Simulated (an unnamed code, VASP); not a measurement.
**Sr: VASP beside the unnamed code**

```
CELL_PARAMETERS angstrom
4.32584 0.00000 0.00000
-2.16292 3.74629 0.00000
0.00000 0.00000 14.15693
ATOMIC_POSITIONS crystal
Sr 0.00000 0.00000 0.00000
Sr 0.00000 0.00000 0.50000
Sr 0.33333 0.66667 0.25000
Sr 0.66667 0.33333 0.75000
```

Alike in both runs: task single point; functional PBE; k mesh 11 × 11 × 3; occupations fermi-dirac, width 0.1 eV; no spin polarisation.

|  | VASP | unnamed code |
| --- | --- | --- |
| version | VASP 6.6.1 | unnamed code |
| potentials or method | VASP PAW PBE potentials, release 64 (Sr_sv) | plane waves (420 eV) with PAW, scalar-relativistic |
| plane-wave cutoff (eV) | 520 | 420 |
| valence electrons in the cell | 40 | 40 |

|  | VASP | unnamed code | unnamed code less VASP |
| --- | --- | --- | --- |
| pressure (GPa) | -0.4 | -0.4 | -0.01 |
